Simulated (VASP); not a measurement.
# GaP (F-43m) in VASP: a series of runs

Runs on GaP. Level: LDA. Tasks: relaxation of cell and atoms, single point.

Everything below comes from runs of VASP 6.6.1. Logs are shortened: lines on timing, memory, paths and dates and some standing lists are left out, and cuts for length are marked.

## Step 1: The cell of the first run

The structure is cubic, space group F-43m (No. 216). The conventional cell has a = 5.451 Å, b = 5.451 Å, c = 5.451 Å, α = 90.00°, β = 90.00°, γ = 90.00°. Within 3.1 Å of Ga (site symmetry -43m) lie 4 P at 2.36 Å. P (site symmetry -43m) has 4 Ga at 2.36 Å within 3.1 Å.

## Step 2: Relaxation of cell and atoms, LDA, target pressure 5 GPa, at which the enthalpy is minimised

File INCAR:

```
SYSTEM = GaP
PREC = Accurate
ENCUT = 500
EDIFF = 1E-7
ISMEAR = 0
SIGMA = 0.01
LREAL = .False.
LASPH = .True.
NELM = 120
ALGO = Normal
ISIF = 3
LWAVE = .False.
LCHARG = .False.
IBRION = 2
NSW = 100
EDIFFG = -0.01
PSTRESS = 50.0
GGA_COMPAT = .False.
NELMIN = 4
```

File KPOINTS:

```
Automatic mesh
0
Gamma
  8 8 8
  0 0 0
```

File POSCAR:

```
GaP
1.0
    0.0000000000      2.7252500000      2.7252500000
    2.7252500000      0.0000000000      2.7252500000
    2.7252500000      2.7252500000      0.0000000000
Ga P
1 1
Direct
    0.0000000000      0.0000000000      0.0000000000
    0.2500000000      0.2500000000      0.2500000000
```

Potentials or basis: VASP PAW LDA potentials, release 64 (Ga_d, P).

Run with:

```bash
> cat potpaw_LDA.64/Ga_d/POTCAR potpaw_LDA.64/P/POTCAR > POTCAR
> mpirun -np 1 vasp_std > vasp.out
```

OUTCAR:

```text
SYSTEM = GaP
   PREC = Accurate
   ENCUT = 500
   EDIFF = 1E-7
   ISMEAR = 0
   LREAL = .False.
   LASPH = .True.
   NELM = 120
   ISIF = 3
   IBRION = 2
   NSW = 100
   EDIFFG = -0.01
   PSTRESS = 50.0
   NELMIN = 4

 ion  position               nearest neighbor table
   1  0.000  0.000  0.000-   2 2.36   2 2.36   2 2.36   2 2.36
   2  0.250  0.250  0.250-   1 2.36   1 2.36   1 2.36   1 2.36

  LATTYP: Found a face centered cubic cell.
 ALAT       =     5.4505000000

  Lattice vectors:

 A1 = (   0.0000000000,   2.7252500000,   2.7252500000)
 A2 = (   2.7252500000,   0.0000000000,   2.7252500000)
 A3 = (   2.7252500000,   2.7252500000,   0.0000000000)

Analysis of symmetry for initial positions (statically):
=====================================================================
 Subroutine PRICEL returns:
 Original cell was already a primitive cell.

 Routine SETGRP: Setting up the symmetry group for a
 face centered cubic supercell.

 Subroutine GETGRP returns: Found 24 space group operations
 (whereof 24 operations were pure point group operations)
 out of a pool of 48 trial point group operations.

The static configuration has the point symmetry T_d .

Analysis of symmetry for dynamics (positions and initial velocities):
=====================================================================
 Subroutine PRICEL returns:
 Original cell was already a primitive cell.

 Routine SETGRP: Setting up the symmetry group for a
 face centered cubic supercell.

 Subroutine GETGRP returns: Found 24 space group operations
 (whereof 24 operations were pure point group operations)
 out of a pool of 48 trial point group operations.

The dynamic configuration has the point symmetry T_d .

 Subroutine INISYM returns: Found 24 space group operations
 (whereof 24 operations are pure point group operations),
 and found     1 'primitive' translations

----------------------------------------------------------------------------------------

                                     Primitive cell

  volume of cell :      40.4808

  direct lattice vectors                    reciprocal lattice vectors
     0.000000000  2.725250000  2.725250000    -0.183469406  0.183469406  0.183469406
     2.725250000  0.000000000  2.725250000     0.183469406 -0.183469406  0.183469406
     2.725250000  2.725250000  0.000000000     0.183469406  0.183469406 -0.183469406

  length of vectors
     3.854085511  3.854085511  3.854085511     0.317778334  0.317778334  0.317778334

  position of ions in fractional coordinates (direct lattice)
     0.000000000  0.000000000  0.000000000
     0.250000000  0.250000000  0.250000000

  ion indices of the primitive-cell ions
   primitive index   ion index
                 1           1
                 2           2

----------------------------------------------------------------------------------------

 KPOINTS: Automatic mesh

Automatic generation of k-mesh.
 Grid dimensions read from file:
 generate k-points for:    8    8    8

 Generating k-lattice:

  Cartesian coordinates                     Fractional coordinates (reciprocal lattice)
    -0.022933676  0.022933676  0.022933676     0.125000000  0.000000000  0.000000000
     0.022933676 -0.022933676  0.022933676     0.000000000  0.125000000  0.000000000
     0.022933676  0.022933676 -0.022933676     0.000000000  0.000000000  0.125000000

  Length of vectors
     0.039722292  0.039722292  0.039722292

  Shift w.r.t. Gamma in fractional coordinates (k-lattice)
     0.000000000  0.000000000  0.000000000

 Subroutine IBZKPT returns following result:
 ===========================================

 Found     29 irreducible k-points:

 Following reciprocal coordinates:
            Coordinates               Weight
  0.000000  0.000000  0.000000      1.000000
  0.125000  0.000000  0.000000      8.000000
  0.250000  0.000000  0.000000      8.000000
  0.375000  0.000000  0.000000      8.000000
  0.500000  0.000000  0.000000      4.000000
  0.125000  0.125000  0.000000      6.000000
[... 16 lines left out ...]
  0.500000  0.250000  0.125000     48.000000
 -0.375000  0.250000  0.125000     24.000000
 [... further k-points ...]
   k-points           NKPTS =     29   k-points in BZ     NKDIM =     29   number of bands    NBANDS=     13
   number of dos      NEDOS =    301   number of ions     NIONS =      2
   total plane-waves  NPLWV =  21952
   dimension x,y,z NGX =    28 NGY =   28 NGZ =   28
   dimension x,y,z NGXF=    56 NGYF=   56 NGZF=   56
   ions per type =               1   1
   NGX,Y,Z   is equivalent  to a cutoff of  12.08, 12.08, 12.08 a.u.
   NGXF,Y,Z  is equivalent  to a cutoff of  24.16, 24.16, 24.16 a.u.
 SYSTEM =  GaP
   PREC   = accura    normal or accurate (medium, high low for compatibility)
   ISTART =      0    job   : 0-new  1-cont  2-samecut
   ICHARG =      2    charge: 1-file 2-atom 10-const
   ISPIN  =      1    spin polarized calculation?
   LNONCOLLINEAR =      F non collinear calculations
   LSORBIT =      F    spin-orbit coupling
   LASPH  =      T    aspherical Exc in radial PAW
   ENCUT  =  500.0 eV  36.75 Ry    6.06 a.u.   7.03  7.03  7.03*2*pi/ulx,y,z
   NELM   =    120;   NELMIN=  4; NELMDL= -5     # of ELM steps
   EDIFF  = 0.1E-06   stopping-criterion for ELM
   LREAL  =      F    real-space projection
   EDIFFG = -.1E-01   stopping-criterion for IOM
   NSW    =    100    number of steps for IOM
   IBRION =      2    ionic relax: 0-MD 1-quasi-New 2-CG
   NFREE  =      1    steps in history (QN), initial steepest desc. (CG)
   ISIF   =      3    stress and relaxation
   ISYM   =      2    0-nonsym 1-usesym 2-fastsym
   POTIM  = 0.5000    time-step for ionic-motion
   TEBEG  =    0.0;   TEEND  =   0.0 temperature during run
   PSTRESS=   50.0 pullay stress
   NELECT =      18.0000    total number of electrons
   NUPDOWN=      -1.0000    fix difference up-down
   EMIN   =  10.00;   EMAX   =-10.00  energy-range for DOS
   EFERMI =   0.00;   METHOD = LEGACY
   ISMEAR =     0;   SIGMA  =   0.01  broadening in eV -4-tet -1-fermi 0-gaus
   EFERMI_NEDOS =   21; number of points for ismear=-14 and -15
   IALGO  =     38    algorithm
   IMIX   =      4    mixing-type and parameters
     AMIX     =   0.40;   BMIX     =  1.00
     AMIX_MAG =   1.60;   BMIX_MAG =  1.00
  volume/ion in A,a.u.               =      20.24       136.59
  Fermi-wavevector in a.u.,A,eV,Ry     =   1.249538  2.361284 21.243377  1.561344
  Thomas-Fermi vector in A             =   2.383574
   LORBIT       =      0    0 simple, 1 ext, 2 COOP (PROOUT), +10 PAW based schemes
   GGA     = CA    functional components
   LHFCALC =     F    Hartree Fock is set to
   AEXX    =    0.0000 exact exchange contribution
   IVDW    =     0    specifies the selected vdW correction
   LEPSILON=     F    determine dielectric tensor
   LRPA    =     F    only Hartree local field effects (RPA)
 conjugate gradient relaxation of ions
 non-spin polarized calculation
 Gauss-broadening in eV      SIGMA  =   0.01
  energy-cutoff  :      500.00
  volume of cell :       40.48
 maximum number of plane-waves:      1056
   NGX = 13   NGY = 13   NGZ = 13

--------------------------------------- Ionic step        1  -------------------------------------------

 number of electron      18.0000016 magnetization

 Free energy of the ion-electron system (eV)
  ---------------------------------------------------
  ext. energy  EPLUGINS =         0.00000000
  ---------------------------------------------------
  free energy    TOTEN  =       -10.44017711 eV

  energy without entropy =      -10.44017711  energy(sigma->0) =      -10.44017711

------------------------ aborting loop because EDIFF is reached ----------------------------------------

  FORCE on cell =-STRESS in cart. coord.  units (eV):
  Direction    XX          YY          ZZ          XY          YZ          ZX
  --------------------------------------------------------------------------------------
  -------------------------------------------------------------------------------------
  Total       -0.6682686     -0.6682686     -0.6682686      0.0000000      0.0000000     -0.0000000
  in kB      -26.4492040    -26.4492040    -26.4492040      0.0000000      0.0000000     -0.0000000
  external PRESSURE =     -76.4492040 kB  Pullay stress =      50.0000000 kB

 VOLUME and BASIS-vectors are now :
 -----------------------------------------------------------------------------
  energy-cutoff  :      500.00
  volume of cell :       40.48
      direct lattice vectors                 reciprocal lattice vectors
     0.000000000  2.725250000  2.725250000    -0.183469406  0.183469406  0.183469406
     2.725250000  0.000000000  2.725250000     0.183469406 -0.183469406  0.183469406
     2.725250000  2.725250000  0.000000000     0.183469406  0.183469406 -0.183469406
[... 46 lines left out ...]
  FREE ENERGIE OF THE ION-ELECTRON SYSTEM (eV)
  ---------------------------------------------------
  free  energy   TOTEN  =       -10.3007534737 eV

  energy  without entropy=      -10.3007534737  energy(sigma->0) =      -10.30075347

  enthalpy is  TOTEN    =        -9.2059286103 eV   P V=        1.0948248634

--------------------------------------- Ionic step        3  -------------------------------------------

 number of electron      17.9999986 magnetization

 Free energy of the ion-electron system (eV)
  ---------------------------------------------------
  ext. energy  EPLUGINS =         0.00000000
  ---------------------------------------------------
  free energy    TOTEN  =       -10.42313070 eV

  energy without entropy =      -10.42313070  energy(sigma->0) =      -10.42313070

 E-fermi :   5.4317     XC(G=0): -10.5284

 val. band max:        5.3744159025   @ k =   0.0000   0.0000   0.0000
 cond. band min:       6.6992242267   @ k =   0.5000   0.5000   0.0000
 fundamental gap:      1.3248083242
 Fermi energy:         5.4316912426

 k-point     1 :       0.0000    0.0000    0.0000
  band No.  band energies     occupation
      1      -9.4968      2.00000
      2      -9.4968      2.00000
      3      -9.4968      2.00000
      4      -9.3719      2.00000
      5      -9.3719      2.00000
      6      -7.7720      2.00000
      7       5.3744      2.00000
      8       5.3744      2.00000
      9       5.3744      2.00000
     10       7.6900      0.00000
     11       9.1372      0.00000
     12       9.1372      0.00000
     13       9.1372      0.00000

 k-point     2 :       0.1250    0.0000    0.0000
  band No.  band energies     occupation
      1      -9.5154      2.00000
      2      -9.4908      2.00000
      3      -9.4908      2.00000
      4      -9.3720      2.00000
      5      -9.3720      2.00000
      6      -7.5469      2.00000
      7       3.6806      2.00000
      8       5.1082      2.00000
      9       5.1082      2.00000
     10       8.0978      0.00000
     11       9.5291      0.00000
[... 339 lines left out ...]
 k-point    24 :      -0.3750    0.2500    0.1250
  band No.  band energies     occupation
      1      -9.6063      2.00000
      2      -9.4583      2.00000
      3      -9.4421      2.00000
      4      -9.3795      2.00000
      5      -9.3626      2.00000
      6      -4.9518      2.00000
      7      -1.5326      2.00000
      8       1.8301      2.00000
      9       3.1840      2.00000
     10       8.9411      0.00000
     11       9.4928      0.00000
     12      11.9797      0.00000
     13      13.4183      0.00000

 [... further k-points ...]

------------------------ aborting loop because EDIFF is reached ----------------------------------------

  FORCE on cell =-STRESS in cart. coord.  units (eV):
  Direction    XX          YY          ZZ          XY          YZ          ZX
  --------------------------------------------------------------------------------------
  -------------------------------------------------------------------------------------
  Total        1.1512649      1.1512649      1.1512649     -0.0000000      0.0000000     -0.0000000
  in kB       49.3955491     49.3955491     49.3955491     -0.0000000      0.0000000     -0.0000000
  external PRESSURE =      -0.6044509 kB  Pullay stress =      50.0000000 kB

 VOLUME and BASIS-vectors are now :
 -----------------------------------------------------------------------------
  energy-cutoff  :      500.00
  volume of cell :       37.34
      direct lattice vectors                 reciprocal lattice vectors
    -0.000000000  2.652910971  2.652910971    -0.188472212  0.188472212  0.188472212
     2.652910971  0.000000000  2.652910971     0.188472212 -0.188472212  0.188472212
     2.652910971  2.652910971  0.000000000     0.188472212  0.188472212 -0.188472212

 POSITION                                       TOTAL-FORCE (eV/Angst)
 -----------------------------------------------------------------------------------
      0.00000      0.00000      0.00000        -0.000000      0.000000     -0.000000
      1.32646      1.32646      1.32646         0.000000     -0.000000      0.000000
 -----------------------------------------------------------------------------------
    total drift:                                0.000001      0.000001      0.000001

  FREE ENERGIE OF THE ION-ELECTRON SYSTEM (eV)
  ---------------------------------------------------
  free  energy   TOTEN  =       -10.4231307018 eV

  energy  without entropy=      -10.4231307018  energy(sigma->0) =      -10.42313070

  enthalpy is  TOTEN    =        -9.2577778454 eV   P V=        1.1653528563

 reached required accuracy - stopping structural energy minimisation
```

Run time: 27 s. Hardware: 1 thread of Intel Xeon 8481C, shared host; peak memory 0.15 GiB.

Results:

```
Free energy                                                : -10.4231 eV
Relaxed volume                                             : 18.67 Å³/atom
Relaxed cell                                               : a = 3.752 Å, b = 3.752 Å, c = 3.752 Å, α = 60.00°, β = 60.00°, γ = 60.00°
Space group after relaxing (to 0.1 Å)                      : F-43m (No. 216)
Energy change on relaxing (the run minimises the enthalpy) : +8.5 meV/atom
Ionic steps                                                : 3
Pressure after relaxing                                    : 4.9 GPa
Band gap on the k mesh                                     : 1.32 eV (least direct gap 2.32 eV)
```

Step by step:
| step | energy change (eV) | largest force (eV/Å) | pressure (GPa) | volume (Å³) |
| --- | --- | --- | --- | --- |
| 1 | 0.0000 | 0.0000 | -2.64 | 40.48 |
| 2 | 0.1394 | 0.0000 | 12.82 | 35.08 |
| 3 | 0.0170 | 0.0000 | 4.94 | 37.34 |

Final structure:
```xyz
2
Lattice="0.0000 2.6529 2.6529 2.6529 0.0000 2.6529 2.6529 2.6529 0.0000" Properties=species:S:1:pos:R:3 pbc="T T T"
Ga    0.0000    0.0000    0.0000
P     1.3265    1.3265    1.3265
```

Caveat: the cell is relaxed towards a set pressure, so the run minimises the enthalpy, not the energy. As with any semilocal functional, this LDA gap is likely too small.

## Step 3: Single point, LDA

This run uses another cell than the first one, of 18.64 Å³/atom.

File INCAR:

```
PREC = Accurate
ENCUT = 500
EDIFF = 1E-6
ISMEAR = 0
SIGMA = 0.01
LREAL = F
LASPH = T
NELM = 120
ALGO = Normal
ISIF = 2
LWAVE = F
LCHARG = F
GGA = CA
NBANDS = 16
GGA_COMPAT = F
```

File KPOINTS:

```
Automatic mesh
0
Gamma
  8 8 8
```

File POSCAR:

```
GaP
1.0
    0.0000000000      2.6514911940      2.6514911940
    2.6514911940      0.0000000000      2.6514911940
    2.6514911940      2.6514911940      0.0000000000
Ga P
1 1
Direct
    0.0000000000      0.0000000000      0.0000000000
    0.2500000000      0.2500000000      0.2500000000
```

Potentials or basis: VASP PAW LDA potentials, release 64 (Ga_d, P).

Run with:

```bash
> cat potpaw_LDA.64/Ga_d/POTCAR potpaw_LDA.64/P/POTCAR > POTCAR
> mpirun -np 1 vasp_std > vasp.out
```

Run time: 12 s. Hardware: 1 thread of Intel Xeon (Emerald Rapids), shared host; peak memory 0.15 GiB.

Results (log left out):

```yaml
Free_energy: -10.4208 eV
Pressure: 5.1 GPa
Band_gap_on_the_k_mesh: 1.32 eV (least direct gap 2.33 eV)
```

Levels at points of the mesh, in eV from the valence-band top:
| k point | band 5 | band 6 | band 7 | band 8 | band 9 | band 10 | band 11 | band 12 | band 13 | band 14 |
| --- | --- | --- | --- | --- | --- | --- | --- | --- | --- | --- |
| (0.00, 0.00, 0.00) | -14.75 | -13.16 | 0.00 | 0.00 | 0.00 | 2.33 | 3.76 | 3.76 | 3.76 | 8.87 |
| (0.50, 0.00, 0.00) | -14.74 | -10.79 | -7.20 | -1.26 | -1.26 | 1.77 | 4.60 | 4.60 | 8.18 | 11.27 |
| (0.50, 0.50, 0.00) | -14.72 | -9.76 | -7.24 | -3.01 | -3.01 | 1.32 | 1.59 | 11.08 | 11.08 | 11.75 |

Caveat: the cell stands under pressure.
